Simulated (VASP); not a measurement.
# TaF3 (R-3m) in VASP: further runs

TaF3 is run at these levels: PBE; tasks: single point.

Everything below comes from runs of VASP 6.6.1. Logs are shortened: lines on timing, memory, paths and dates and some standing lists are left out, and cuts for length are marked.

### 1 The cell of the first run

It takes space group R-3m (No. 166, trigonal). Conventional cell: a = 5.652 Å, b = 5.652 Å, c = 6.438 Å, α = 90.00°, β = 90.00°, γ = 120.00°. Within 2.6 Å of Ta (site symmetry -3m) lie 6 F at 1.95 Å. F (site symmetry 2/m) has 2 Ta at 1.95 Å and 4 F at 2.70 Å within 2.7 Å.

### 2 Single point, PBE

File INCAR:

```
PREC = Accurate
ENCUT = 520
EDIFF = 1E-6
ISMEAR = 0
SIGMA = 0.15
LREAL = F
LASPH = T
NELM = 60
ALGO = Fast
ISIF = 2
LWAVE = F
LCHARG = F
GGA = PE
NBANDS = 24
```

File KPOINTS:

```
Automatic mesh
0
Gamma
  14 14 14
```

File POSCAR:

```
TaF3
1.0
    3.9034647783     -0.0932568377     -0.0932568377
   -0.0932568377      3.9034647783     -0.0932568377
   -0.0932568377     -0.0932568377      3.9034647783
Ta F
1 3
Direct
    0.0000000000      0.0000000000      0.0000000000
    0.5000000000      0.0000000000      0.0000000000
    0.0000000000      0.5000000000      0.0000000000
    0.0000000000      0.0000000000      0.5000000000
```

Potentials or basis: VASP PAW PBE potentials, release 64 (Ta_pv, F).

Run with:

```bash
> cat potpaw_PBE.64/Ta_pv/POTCAR potpaw_PBE.64/F/POTCAR > POTCAR
> mpirun -np 1 vasp_std > vasp.out
```

OUTCAR:

```text
PREC = Accurate
   ENCUT = 520
   EDIFF = 1E-6
   ISMEAR = 0
   LREAL = F
   LASPH = T
   NELM = 60
   ISIF = 2
   GGA = PE

 ion  position               nearest neighbor table
   1  0.000  0.000  0.000-   4 1.95   4 1.95   2 1.95   3 1.95   3 1.95   2 1.95
   2  0.500  0.000  0.000-   1 1.95   1 1.95
   3  0.000  0.500  0.000-   1 1.95   1 1.95
   4  0.000  0.000  0.500-   1 1.95   1 1.95

  LATTYP: Found a trigonal (rhomboedric) cell.
 ALAT       =     3.9056921219
 COS(alpha) =    -0.0471569688

  Lattice vectors:

 A1 = (   3.9034647783,  -0.0932568377,  -0.0932568377)
 A2 = (  -0.0932568377,   3.9034647783,  -0.0932568377)
 A3 = (  -0.0932568377,  -0.0932568377,   3.9034647783)

Analysis of symmetry for initial positions (statically):
=====================================================================
 Subroutine PRICEL returns:
 Original cell was already a primitive cell.

 Routine SETGRP: Setting up the symmetry group for a
 trigonal (rhombohedral) supercell.

 Subroutine GETGRP returns: Found 12 space group operations
 (whereof 12 operations were pure point group operations)
 out of a pool of 12 trial point group operations.

The static configuration has the point symmetry D_3d.

Analysis of symmetry for dynamics (positions and initial velocities):
=====================================================================
 Subroutine PRICEL returns:
 Original cell was already a primitive cell.

 Routine SETGRP: Setting up the symmetry group for a
 trigonal (rhombohedral) supercell.

 Subroutine GETGRP returns: Found 12 space group operations
 (whereof 12 operations were pure point group operations)
 out of a pool of 12 trial point group operations.

The dynamic configuration has the point symmetry D_3d.

 Subroutine INISYM returns: Found 12 space group operations
 (whereof 12 operations are pure point group operations),
 and found     1 'primitive' translations

----------------------------------------------------------------------------------------

                                     Primitive cell

  volume of cell :      59.3738

  direct lattice vectors                    reciprocal lattice vectors
     3.903464778 -0.093256838 -0.093256838     0.256482614  0.006277546  0.006277546
    -0.093256838  3.903464778 -0.093256838     0.006277546  0.256482614  0.006277546
    -0.093256838 -0.093256838  3.903464778     0.006277546  0.006277546  0.256482614

  length of vectors
     3.905692122  3.905692122  3.905692122     0.256636214  0.256636214  0.256636214
[... 87 lines left out ...]
   EDIFFG = 0.1E-04   stopping-criterion for IOM
   NSW    =      0    number of steps for IOM
   IBRION =     -1    ionic relax: 0-MD 1-quasi-New 2-CG
   NFREE  =      0    steps in history (QN), initial steepest desc. (CG)
   ISIF   =      2    stress and relaxation
   ISYM   =      2    0-nonsym 1-usesym 2-fastsym
   POTIM  = 0.5000    time-step for ionic-motion
   TEBEG  =    0.0;   TEEND  =   0.0 temperature during run
   PSTRESS=    0.0 pullay stress
   NELECT =      32.0000    total number of electrons
   NUPDOWN=      -1.0000    fix difference up-down
   EMIN   =  10.00;   EMAX   =-10.00  energy-range for DOS
   EFERMI =   0.00;   METHOD = LEGACY
   ISMEAR =     0;   SIGMA  =   0.15  broadening in eV -4-tet -1-fermi 0-gaus
   EFERMI_NEDOS =   21; number of points for ismear=-14 and -15
   IALGO  =     68    algorithm
   IMIX   =      4    mixing-type and parameters
     AMIX     =   0.40;   BMIX     =  1.00
     AMIX_MAG =   1.60;   BMIX_MAG =  1.00
  volume/ion in A,a.u.               =      14.84       100.17
  Fermi-wavevector in a.u.,A,eV,Ry     =   1.332273  2.517631 24.149685  1.774952
  Thomas-Fermi vector in A             =   2.461221
   LORBIT       =      0    0 simple, 1 ext, 2 COOP (PROOUT), +10 PAW based schemes
   GGA     = PE    functional components
   LHFCALC =     F    Hartree Fock is set to
   AEXX    =    0.0000 exact exchange contribution
   IVDW    =     0    specifies the selected vdW correction
   LEPSILON=     F    determine dielectric tensor
   LRPA    =     F    only Hartree local field effects (RPA)
 non-spin polarized calculation
 RMM-DIIS sequential band-by-band and
 Gauss-broadening in eV      SIGMA  =   0.15
  energy-cutoff  :      520.00
  volume of cell :       59.37
 maximum number of plane-waves:      1623
 NGX is ok and might be reduce to    30

 number of electron      32.0000027 magnetization

 Free energy of the ion-electron system (eV)
  ---------------------------------------------------
  ext. energy  EPLUGINS =         0.00000000
  ---------------------------------------------------
  free energy    TOTEN  =       -26.08525212 eV

  energy without entropy =      -26.05800470  energy(sigma->0) =      -26.07162841

 E-fermi :   4.9315     XC(G=0):  -9.0515

 val. band max:        4.9307499069   @ k =  -0.2857   0.1429   0.1429
 cond. band min:       4.9327942466   @ k =  -0.2857   0.2857   0.1429
 fundamental gap:      0.0020443397
 Fermi energy:         4.9314787677

 k-point     1 :       0.0000    0.0000    0.0000
  band No.  band energies     occupation
      1     -32.1774      2.00000
      2     -32.1774      2.00000
      3     -32.0574      2.00000
      4     -24.1317      2.00000
      5     -23.7889      2.00000
      6     -23.7889      2.00000
[... 637 lines left out ...]
     23      12.5977      0.00000
     24      14.2859      0.00000

 [... further k-points ...]

------------------------ aborting loop because EDIFF is reached ----------------------------------------

  FORCE on cell =-STRESS in cart. coord.  units (eV):
  Direction    XX          YY          ZZ          XY          YZ          ZX
  --------------------------------------------------------------------------------------
  -------------------------------------------------------------------------------------
  Total        9.3236238      9.3236238      9.3236238     -0.6804669     -0.6804669     -0.6804669
  in kB      251.5942315    251.5942315    251.5942315    -18.3621240    -18.3621240    -18.3621240
  external PRESSURE =     251.5942315 kB  Pullay stress =       0.0000000 kB

 VOLUME and BASIS-vectors are now :
 -----------------------------------------------------------------------------
  energy-cutoff  :      520.00
  volume of cell :       59.37
      direct lattice vectors                 reciprocal lattice vectors
     3.903464778 -0.093256838 -0.093256838     0.256482614  0.006277546  0.006277546
    -0.093256838  3.903464778 -0.093256838     0.006277546  0.256482614  0.006277546
    -0.093256838 -0.093256838  3.903464778     0.006277546  0.006277546  0.256482614

 POSITION                                       TOTAL-FORCE (eV/Angst)
 -----------------------------------------------------------------------------------
      0.00000      0.00000      0.00000         0.000000     -0.000000     -0.000000
      1.95173     -0.04663     -0.04663        -0.000000      0.000000     -0.000000
     -0.04663      1.95173     -0.04663        -0.000000     -0.000000     -0.000000
     -0.04663     -0.04663      1.95173         0.000000     -0.000000      0.000000
 -----------------------------------------------------------------------------------
    total drift:                                0.000000      0.000000      0.000000

  FREE ENERGIE OF THE ION-ELECTRON SYSTEM (eV)
  ---------------------------------------------------
  free  energy   TOTEN  =       -26.0852521242 eV

  energy  without entropy=      -26.0580046957  energy(sigma->0) =      -26.07162841
```

OSZICAR:

```text
N       E                     dE             d eps       ncg     rms          rms(c)
DAV:   1     0.269642236891E+03    0.26964E+03   -0.18139E+04 13832   0.131E+03
DAV:   2    -0.146116220835E+02   -0.28425E+03   -0.27416E+03 17528   0.374E+02
DAV:   3    -0.281238171275E+02   -0.13512E+02   -0.13430E+02 17216   0.814E+01
DAV:   4    -0.282339807025E+02   -0.11016E+00   -0.11013E+00 15008   0.828E+00
DAV:   5    -0.282351367660E+02   -0.11561E-02   -0.11560E-02 17224   0.816E-01    0.303E+01
RMM:   6    -0.260788577764E+02    0.21563E+01   -0.63552E+00 14430   0.157E+01    0.165E+01
RMM:   7    -0.260820130746E+02   -0.31553E-02   -0.32068E-01 16241   0.364E+00    0.781E+00
RMM:   8    -0.260831017030E+02   -0.10886E-02   -0.30948E-02 16174   0.137E+00    0.167E-01
RMM:   9    -0.260837665590E+02   -0.66486E-03   -0.57219E-03 17615   0.437E-01    0.787E-02
RMM:  10    -0.260851051372E+02   -0.13386E-02   -0.15215E-03 16584   0.239E-01    0.246E-02
RMM:  11    -0.260852321329E+02   -0.12700E-03   -0.43780E-04 17599   0.119E-01    0.114E-02
RMM:  12    -0.260852493295E+02   -0.17197E-04   -0.55365E-05 18240   0.385E-02    0.682E-03
RMM:  13    -0.260852512868E+02   -0.19573E-05   -0.10413E-05 16140   0.167E-02    0.361E-03
RMM:  14    -0.260852521242E+02   -0.83740E-06   -0.21519E-06 12760   0.738E-03
   1 F= -.26085252E+02 E0= -.26071628E+02  d E =-.272474E-01
```

stdout:

```text
POSCAR found type information on POSCAR TaF
 POSCAR found :  2 types and       4 ions
 scaLAPACK will be used
 LDA part: xc-table for (Slater+PW92), standard interpolation
 POSCAR, INCAR and KPOINTS ok, starting setup
 FFT: planning ... GRIDC
 FFT: planning ... GRID_SOFT
 FFT: planning ... GRID
 WAVECAR not read
 entering main loop
```

Wall time 9.9 min (1 thread of Oxide Virtual Turin-like, shared host); peak memory 0.4 GiB.

What came out:

| Quantity | Value |
| --- | --- |
| Free energy | -26.0853 eV |
| Pressure | 25.2 GPa |
| Band gap on the k mesh | zero (bands 16 and 17 overlap by 2.92 eV) |

Caveat: the cell stands under pressure; spin-orbit coupling is left out, which moves the levels of the heavy elements.

(Continued in part 2 of 2.)
